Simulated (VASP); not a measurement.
# Zr3TiC4 (P4/mmm) in VASP: further runs

Zr3TiC4 is run at these levels: PBE; tasks: single point.

All numbers are computed with VASP 6.6.1; they aren't measurements. Logs are shortened: lines on timing, memory, paths and dates and some standing lists are left out, and cuts for length are marked.

## 1. The cell of the first run

It takes space group P4/mmm (No. 123, tetragonal). Conventional cell: a = 3.279 Å, b = 3.279 Å, c = 9.233 Å, α = 90.00°, β = 90.00°, γ = 90.00°. Zr (site symmetry 4mm) has 6 C at 2.24 to 2.38 Å within 3.0 Å. Within 3.1 Å of Zr (site symmetry 4/mmm) lie 6 C at 2.32 to 2.40 Å. Ti (site symmetry 4/mmm) has 6 C at 2.21 to 2.32 Å within 2.9 Å. Within 3.1 Å of C (site symmetry 4/mmm) lie 6 Zr at 2.32 to 2.38 Å. Within 2.9 Å of C (site symmetry 4mm) lie 1 Ti at 2.21 Å and 5 Zr at 2.32 to 2.40 Å. Within 3.0 Å of C (site symmetry 4/mmm) lie 2 Zr at 2.24 Å and 4 Ti at 2.32 Å.

## 2. Single point, PBE

Input file INCAR:

```
PREC     = Accurate       # precision mode
ENCUT    = 600            # plane-wave cutoff, eV
EDIFF    = 1E-6           # SCF threshold, eV
ISMEAR   = 0              # smearing method
SIGMA    = 0.1            # smearing width, eV
LREAL    = False          # projectors in reciprocal space
LASPH    = True           # aspherical terms in the spheres
NELM     = 120            # most SCF steps
ALGO     = Normal         # electronic algorithm
ISIF     = 2              # what is computed and relaxed
LWAVE    = False          # write WAVECAR
LCHARG   = False          # write CHGCAR
GGA      = PE             # functional
NBANDS   = 42             # bands
GGA_COMPAT= False
```

Input file KPOINTS:

```
regular mesh
0
Gamma
  6 6 2
```

Input file POSCAR:

```
Zr3TiC4
1.0
    3.2789763997      0.0000000000      0.0000000000
    0.0000000000      3.2789763997      0.0000000000
    0.0000000000      0.0000000000      9.2327636821
Zr Ti C
3 1 4
Direct
    0.0000000000      0.0000000000      0.7427312668
    0.5000000000      0.5000000000      0.0000000000
    0.0000000000      0.0000000000      0.2572687332
    0.5000000000      0.5000000000      0.5000000000
    0.0000000000      0.0000000000      0.0000000000
    0.5000000000      0.5000000000      0.2602943018
    0.0000000000      0.0000000000      0.5000000000
    0.5000000000      0.5000000000      0.7397056982
```

Potentials or basis: VASP PAW PBE potentials, release 64 (Zr_sv, Ti_sv, C).

Launch:

```console
$ cat potpaw_PBE.64/Zr_sv/POTCAR potpaw_PBE.64/Ti_sv/POTCAR potpaw_PBE.64/C/POTCAR > POTCAR
$ mpirun -np 1 vasp_std > vasp.out
```

OUTCAR:

```text
PREC = Accurate
   ENCUT = 600
   EDIFF = 1E-6
   ISMEAR = 0
   LREAL = False
   LASPH = True
   NELM = 120
   ISIF = 2
   GGA = PE

 ion  position               nearest neighbor table
   1  0.000  0.000  0.743-   7 2.24   8 2.32   8 2.32   8 2.32   8 2.32   5 2.38   4 3.22   4 3.22
                             4 3.22   4 3.22   2 3.32   2 3.32   2 3.32   2 3.32
   2  0.500  0.500  0.000-   5 2.32   5 2.32   5 2.32   5 2.32   8 2.40   6 2.40   3 3.32   3 3.32
                             1 3.32   3 3.32   1 3.32   1 3.32   3 3.32   1 3.32
   3  0.000  0.000  0.257-   7 2.24   6 2.32   6 2.32   6 2.32   6 2.32   5 2.38   4 3.22   4 3.22
                             4 3.22   4 3.22   2 3.32   2 3.32   2 3.32   2 3.32
   4  0.500  0.500  0.500-   6 2.21   8 2.21   7 2.32   7 2.32   7 2.32   7 2.32   3 3.22   3 3.22
                             1 3.22   3 3.22   1 3.22   1 3.22   3 3.22   1 3.22
   5  0.000  0.000  0.000-   2 2.32   2 2.32   2 2.32   2 2.32   3 2.38   1 2.38
   6  0.500  0.500  0.260-   4 2.21   3 2.32   3 2.32   3 2.32   3 2.32   2 2.40
   7  0.000  0.000  0.500-   1 2.24   3 2.24   4 2.32   4 2.32   4 2.32   4 2.32
   8  0.500  0.500  0.740-   4 2.21   1 2.32   1 2.32   1 2.32   1 2.32   2 2.40

  LATTYP: Found a simple tetragonal cell.
 ALAT       =     3.2789763997
 C/A-ratio  =     2.8157456952

  Lattice vectors:

 A1 = (   3.2789763997,   0.0000000000,   0.0000000000)
 A2 = (   0.0000000000,   3.2789763997,   0.0000000000)
 A3 = (   0.0000000000,   0.0000000000,   9.2327636821)

Analysis of symmetry for initial positions (statically):
=====================================================================
 Subroutine PRICEL returns:
 Original cell was already a primitive cell.

 Routine SETGRP: Setting up the symmetry group for a
 simple tetragonal supercell.

 Subroutine GETGRP returns: Found 16 space group operations
 (whereof 16 operations were pure point group operations)
 out of a pool of 16 trial point group operations.

The static configuration has the point symmetry D_4h.

Analysis of symmetry for dynamics (positions and initial velocities):
=====================================================================
 Subroutine PRICEL returns:
 Original cell was already a primitive cell.

 Routine SETGRP: Setting up the symmetry group for a
 simple tetragonal supercell.

 Subroutine GETGRP returns: Found 16 space group operations
 (whereof 16 operations were pure point group operations)
 out of a pool of 16 trial point group operations.

The dynamic configuration has the point symmetry D_4h.
[... 112 lines left out ...]
   ISIF   =      2    stress and relaxation
   ISYM   =      2    0-nonsym 1-usesym 2-fastsym
   POTIM  = 0.5000    time-step for ionic-motion
   TEBEG  =    0.0;   TEEND  =   0.0 temperature during run
   PSTRESS=    0.0 pullay stress
   NELECT =      64.0000    total number of electrons
   NUPDOWN=      -1.0000    fix difference up-down
   EMIN   =  10.00;   EMAX   =-10.00  energy-range for DOS
   EFERMI =   0.00;   METHOD = LEGACY
   ISMEAR =     0;   SIGMA  =   0.10  broadening in eV -4-tet -1-fermi 0-gaus
   EFERMI_NEDOS =   21; number of points for ismear=-14 and -15
   IALGO  =     38    algorithm
   IMIX   =      4    mixing-type and parameters
     AMIX     =   0.40;   BMIX     =  1.00
     AMIX_MAG =   1.60;   BMIX_MAG =  1.00
  volume/ion in A,a.u.               =      12.41        83.74
  Fermi-wavevector in a.u.,A,eV,Ry     =   1.414269  2.672581 27.213790  2.000157
  Thomas-Fermi vector in A             =   2.535829
   LORBIT       =      0    0 simple, 1 ext, 2 COOP (PROOUT), +10 PAW based schemes
   GGA     = PE    functional components
   LHFCALC =     F    Hartree Fock is set to
   AEXX    =    0.0000 exact exchange contribution
   IVDW    =     0    specifies the selected vdW correction
   LEPSILON=     F    determine dielectric tensor
   LRPA    =     F    only Hartree local field effects (RPA)
 non-spin polarized calculation
 Gauss-broadening in eV      SIGMA  =   0.10
  energy-cutoff  :      600.00
  volume of cell :       99.27
 maximum number of plane-waves:      3341
 NGX is ok and might be reduce to    28

 number of electron      63.9999998 magnetization

 Free energy of the ion-electron system (eV)
  ---------------------------------------------------
  ext. energy  EPLUGINS =         0.00000000
  ---------------------------------------------------
  free energy    TOTEN  =       -76.69064521 eV

  energy without entropy =      -76.68719970  energy(sigma->0) =      -76.68892245

 E-fermi :   9.3885     XC(G=0): -12.1939

 val. band max:        9.2259668976   @ k =   0.1667   0.1667   0.0000
 cond. band min:       9.4046050805   @ k =   0.0000   0.0000   0.5000
 fundamental gap:      0.1786381830
 Fermi energy:         9.3884500686

 k-point     1 :       0.0000    0.0000    0.0000
  band No.  band energies     occupation
      1     -47.4975      2.00000
      2     -38.6208      2.00000
      3     -38.4542      2.00000
      4     -38.4396      2.00000
      5     -23.6987      2.00000
      6     -23.6987      2.00000
[... 889 lines left out ...]
     41      13.3498      0.00000
     42      14.6890      0.00000

------------------------ aborting loop because EDIFF is reached ----------------------------------------

  FORCE on cell =-STRESS in cart. coord.  units (eV):
  Direction    XX          YY          ZZ          XY          YZ          ZX
  --------------------------------------------------------------------------------------
  -------------------------------------------------------------------------------------
  Total        0.1307165      0.1307165      0.0609358      0.0000000      0.0000000      0.0000000
  in kB        2.1097585      2.1097585      0.9835017      0.0000000      0.0000000      0.0000000
  external PRESSURE =       1.7343395 kB  Pullay stress =       0.0000000 kB

 VOLUME and BASIS-vectors are now :
 -----------------------------------------------------------------------------
  energy-cutoff  :      600.00
  volume of cell :       99.27
      direct lattice vectors                 reciprocal lattice vectors
     3.278976400  0.000000000  0.000000000     0.304973223  0.000000000  0.000000000
     0.000000000  3.278976400  0.000000000     0.000000000  0.304973223  0.000000000
     0.000000000  0.000000000  9.232763682     0.000000000  0.000000000  0.108309931

 POSITION                                       TOTAL-FORCE (eV/Angst)
 -----------------------------------------------------------------------------------
      0.00000      0.00000      6.85746        -0.000000     -0.000000     -0.017672
      1.63949      1.63949      0.00000        -0.000000     -0.000000     -0.000000
      0.00000      0.00000      2.37530        -0.000000     -0.000000      0.017672
      1.63949      1.63949      4.61638        -0.000000     -0.000000     -0.000000
      0.00000      0.00000      0.00000        -0.000000     -0.000000     -0.000000
      1.63949      1.63949      2.40324        -0.000000     -0.000000     -0.028130
      0.00000      0.00000      4.61638        -0.000000     -0.000000     -0.000000
      1.63949      1.63949      6.82953         0.000000      0.000000      0.028130
 -----------------------------------------------------------------------------------
    total drift:                                0.000000      0.000000      0.000000

  FREE ENERGIE OF THE ION-ELECTRON SYSTEM (eV)
  ---------------------------------------------------
  free  energy   TOTEN  =       -76.6906452116 eV

  energy  without entropy=      -76.6871996956  energy(sigma->0) =      -76.68892245
```

Run time: 1.9 min. Hardware: 1 thread of Oxide Virtual Turin-like, shared host; peak memory 0.25 GiB.

Results:

```yaml
Free_energy: -76.6906 eV
Pressure: 0.2 GPa
Largest_force: 0.028 eV/Å
Band_gap_on_the_k_mesh: zero (bands 32 and 33 overlap by 0.33 eV)
```

Forces on the atoms (eV/Å):
```
Zr   0.000  0.000 -0.018
Zr   0.000  0.000  0.000
Zr   0.000  0.000  0.018
Ti   0.000  0.000  0.000
C    0.000  0.000  0.000
C    0.000  0.000 -0.028
C    0.000  0.000  0.000
C    0.000  0.000  0.028
```

(Part 1 of 2 ends here.)

The gap in the log of VASP goes by the Fermi energy; the results here count the filled bands.